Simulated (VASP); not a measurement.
# TaS2 in VASP: single point with LDA

Aim: the single point of TaS2 with LDA.

All numbers are computed with VASP 6.6.1; they aren't measurements. Logs are shortened: lines on timing, memory, paths and dates and some standing lists are left out, and cuts for length are marked.

**1. The cell of the first run**

The cell holds a slab with vacuum, 3 atoms: a = 3.230 Å, b = 3.230 Å, c = 24.320 Å, α = 90.00°, β = 90.00°, γ = 120.00°.

**2. Single point, LDA**

INCAR

```
PREC = Accurate ; ENCUT = 400
EDIFF = 1E-6 ; ISMEAR = 0
SIGMA = 0.04 ; LREAL = F
LASPH = T ; NELM = 120
ALGO = Normal ; ISIF = 2
LWAVE = F ; LCHARG = F
LDIPOL = T ; IDIPOL = 3
DIPOL = 0.5 0.5 0.375 ; NBANDS = 18
GGA_COMPAT = F ; NELMDL = -8
```

KPOINTS

```
Automatic mesh
0
Gamma
  12 12 1
```

POSCAR

```
TaS2
1.0
    3.2296397931      0.0000000000      0.0000000000
   -1.6148198966      2.7969501059      0.0000000000
    0.0000000000      0.0000000000     24.3200000000
S Ta
2 1
Direct
    0.6666666667      0.3333333333      0.3101486029
    0.6666666667      0.3333333333      0.4389768856
    0.3333333333      0.6666666667      0.3746394129
```

Potentials or basis: VASP PAW LDA potentials, release 64 (S, Ta_pv).

On the command line:

```bash
cat potpaw_LDA.64/S/POTCAR potpaw_LDA.64/Ta_pv/POTCAR > POTCAR
mpirun -np 1 vasp_std > vasp.out
```

OUTCAR:

```text
PREC = Accurate
   ENCUT = 400
   EDIFF = 1E-6
   ISMEAR = 0
   LREAL = F
   LASPH = T
   NELM = 120
   ISIF = 2
   NELMDL = -8

 ion  position               nearest neighbor table
   1  0.667  0.333  0.310-   3 2.44   3 2.44   3 2.44
   2  0.667  0.333  0.439-   3 2.43   3 2.43   3 2.43
   3  0.333  0.667  0.375-   2 2.43   2 2.43   2 2.43   1 2.44   1 2.44   1 2.44

  LATTYP: Found a hexagonal cell.
 ALAT       =     3.2296397931
 C/A-ratio  =     7.5302515321

  Lattice vectors:

 A1 = (   3.2296397931,   0.0000000000,   0.0000000000)
 A2 = (  -1.6148198966,   2.7969501059,   0.0000000000)
 A3 = (   0.0000000000,   0.0000000000,  24.3200000000)

Analysis of symmetry for initial positions (statically):
=====================================================================
 Subroutine PRICEL returns:
 Original cell was already a primitive cell.

 Routine SETGRP: Setting up the symmetry group for a
 hexagonal supercell.

 Subroutine GETGRP returns: Found  6 space group operations
 (whereof  6 operations were pure point group operations)
 out of a pool of 24 trial point group operations.

The static configuration has the point symmetry C_3v.

Analysis of symmetry for dynamics (positions and initial velocities):
=====================================================================
 Subroutine PRICEL returns:
 Original cell was already a primitive cell.

 Routine SETGRP: Setting up the symmetry group for a
 hexagonal supercell.

 Subroutine GETGRP returns: Found  6 space group operations
 (whereof  6 operations were pure point group operations)
 out of a pool of 24 trial point group operations.

The dynamic configuration has the point symmetry C_3v.

 Subroutine INISYM returns: Found  6 space group operations
 (whereof  6 operations are pure point group operations),
 and found     1 'primitive' translations

----------------------------------------------------------------------------------------

                                     Primitive cell

  volume of cell :     219.6860

  direct lattice vectors                    reciprocal lattice vectors
     3.229639793  0.000000000  0.000000000     0.309632053  0.178766149  0.000000000
    -1.614819897  2.796950106  0.000000000     0.000000000  0.357532298  0.000000000
     0.000000000  0.000000000 24.320000000     0.000000000  0.000000000  0.041118421
[... 84 lines left out ...]
   IBRION =     -1    ionic relax: 0-MD 1-quasi-New 2-CG
   NFREE  =      0    steps in history (QN), initial steepest desc. (CG)
   ISIF   =      2    stress and relaxation
   ISYM   =      2    0-nonsym 1-usesym 2-fastsym
   POTIM  = 0.5000    time-step for ionic-motion
   TEBEG  =    0.0;   TEEND  =   0.0 temperature during run
   PSTRESS=    0.0 pullay stress
   NELECT =      23.0000    total number of electrons
   NUPDOWN=      -1.0000    fix difference up-down
   EMIN   =  10.00;   EMAX   =-10.00  energy-range for DOS
   EFERMI =   0.00;   METHOD = LEGACY
   ISMEAR =     0;   SIGMA  =   0.04  broadening in eV -4-tet -1-fermi 0-gaus
   EFERMI_NEDOS =   21; number of points for ismear=-14 and -15
   IALGO  =     38    algorithm
   IMIX   =      4    mixing-type and parameters
     AMIX     =   0.40;   BMIX     =  1.00
     AMIX_MAG =   1.60;   BMIX_MAG =  1.00
  volume/ion in A,a.u.               =      73.23       494.17
  Fermi-wavevector in a.u.,A,eV,Ry     =   0.771584  1.458083  8.100122  0.595342
  Thomas-Fermi vector in A             =   1.873034
   LORBIT       =      0    0 simple, 1 ext, 2 COOP (PROOUT), +10 PAW based schemes
   GGA     = CA    functional components
   LHFCALC =     F    Hartree Fock is set to
   AEXX    =    0.0000 exact exchange contribution
   IVDW    =     0    specifies the selected vdW correction
   LEPSILON=     F    determine dielectric tensor
   LRPA    =     F    only Hartree local field effects (RPA)
 non-spin polarized calculation
 Gauss-broadening in eV      SIGMA  =   0.04
  energy-cutoff  :      400.00
  volume of cell :      219.69
 maximum number of plane-waves:      4017
 NGX is ok and might be reduce to    24
   NGX = 11   NGY = 11   NGZ = 79

 dipolmoment           0.000000      0.000000      0.000000 electrons x Angstroem

 number of electron      23.0000004 magnetization

 dipolmoment           0.000000      0.000000     -0.000464 electrons x Angstroem

 Free energy of the ion-electron system (eV)
  ---------------------------------------------------
  ext. energy  EPLUGINS =         0.00000000
  ---------------------------------------------------
  free energy    TOTEN  =       -25.39532913 eV

  energy without entropy =      -25.39338620  energy(sigma->0) =      -25.39435767

 E-fermi :  -3.3643     XC(G=0):  -3.1873

 val. band max:       -3.3894034330   @ k =   0.2500   0.0000   0.0000
 cond. band min:      -3.2401356696   @ k =   0.3333   0.1667   0.0000
 fundamental gap:      0.1492677634
 Fermi energy:        -3.3642807168

 k-point     1 :       0.0000    0.0000    0.0000
  band No.  band energies     occupation
      1     -37.4426      2.00000
      2     -37.2438      2.00000
      3     -37.2438      2.00000
      4     -17.5152      2.00000
      5     -15.8459      2.00000
      6      -9.1505      2.00000
[... 376 lines left out ...]
      5     -15.1094      2.00000
      6      -8.5435      2.00000
[... 10 lines left out ...]
     17       3.8486      0.00000
     18       4.2673      0.00000

------------------------ aborting loop because EDIFF is reached ----------------------------------------

 vacuum level on the upper side and lower side of the slab       (xc-potential included)        -0.012        -0.003

  FORCE on cell =-STRESS in cart. coord.  units (eV):
  Direction    XX          YY          ZZ          XY          YZ          ZX
  --------------------------------------------------------------------------------------
  -------------------------------------------------------------------------------------
  Total        1.4116594      1.4116594     -0.0233579     -0.0000000     -0.0000000     -0.0000000
  in kB       10.2952792     10.2952792     -0.1703501     -0.0000000     -0.0000000     -0.0000000
  external PRESSURE =       6.8067361 kB  Pullay stress =       0.0000000 kB

 VOLUME and BASIS-vectors are now :
 -----------------------------------------------------------------------------
  energy-cutoff  :      400.00
  volume of cell :      219.69
      direct lattice vectors                 reciprocal lattice vectors
     3.229639793  0.000000000  0.000000000     0.309632053  0.178766149  0.000000000
    -1.614819897  2.796950106  0.000000000     0.000000000  0.357532298  0.000000000
     0.000000000  0.000000000 24.320000000     0.000000000  0.000000000  0.041118421

 POSITION                                       TOTAL-FORCE (eV/Angst)
 -----------------------------------------------------------------------------------
      1.61482      0.93232      7.54281         0.000000     -0.000000      0.023218
      1.61482      0.93232     10.67592        -0.000000     -0.000000      0.023914
     -0.00000      1.86463      9.11123         0.000000      0.000000     -0.047131
 -----------------------------------------------------------------------------------
    total drift:                               -0.000000      0.000000     -0.000291

  FREE ENERGIE OF THE ION-ELECTRON SYSTEM (eV)
  ---------------------------------------------------
  free  energy   TOTEN  =       -25.3953291342 eV

  energy  without entropy=      -25.3933862043  energy(sigma->0) =      -25.39435767

 vacuum level on the upper side and lower side of the slab         2.772         2.781
```

OSZICAR:

```text
N       E                     dE             d eps       ncg     rms          rms(c)
DAV:   1     0.120657450024E+03    0.12066E+03   -0.93959E+03   844   0.772E+02
DAV:   2    -0.144713930730E+02   -0.13513E+03   -0.13221E+03   892   0.191E+02
DAV:   3    -0.266365751375E+02   -0.12165E+02   -0.12113E+02   986   0.569E+01
[... 17 lines left out ...]
DAV:  21    -0.253952880678E+02   -0.20951E-04   -0.23130E-06   788   0.586E-03    0.454E-03
DAV:  22    -0.253953015032E+02   -0.13435E-04   -0.27928E-07   734   0.249E-03    0.337E-03
DAV:  23    -0.253953265654E+02   -0.25062E-04   -0.10648E-06   636   0.323E-03    0.120E-03
DAV:  24    -0.253953285968E+02   -0.20315E-05   -0.45819E-08   744   0.117E-03    0.665E-04
DAV:  25    -0.253953291342E+02   -0.53741E-06   -0.62335E-09   434   0.416E-04
   1 F= -.25395329E+02 E0= -.25394358E+02  d E =-.194293E-02
```

stdout:

```text
POSCAR found type information on POSCAR S Ta
 POSCAR found :  2 types and       3 ions
 scaLAPACK will be used
 LDA part: xc-table for (Slater(with rela. corr.)+CA(PZ))
 , standard interpolation
 POSCAR, INCAR and KPOINTS ok, starting setup
 FFT: planning ... GRIDC
 FFT: planning ... GRID_SOFT
 FFT: planning ... GRID
 WAVECAR not read
 entering main loop
```

Run time: 62 s. Hardware: 1 thread of Intel Xeon (Emerald Rapids), shared host; peak memory 0.24 GiB.

What came out:

| Quantity | Value |
| --- | --- |
| Free energy | -25.3953 eV |
| Largest force | 0.047 eV/Å |
| Band gap on the k mesh | zero (an odd number of electrons rules out a gap without spin polarisation) |

Forces on the atoms (eV/Å):
```
S    0.000  0.000  0.023
S    0.000  0.000  0.024
Ta   0.000  0.000 -0.047
```

Caveat: spin-orbit coupling is left out, which moves the levels of the heavy elements; an odd number of electrons without spin polarisation forces a metal; a magnetic or distorted state may lie lower.

The gap in the log of VASP goes by the Fermi energy; the results here count the filled bands.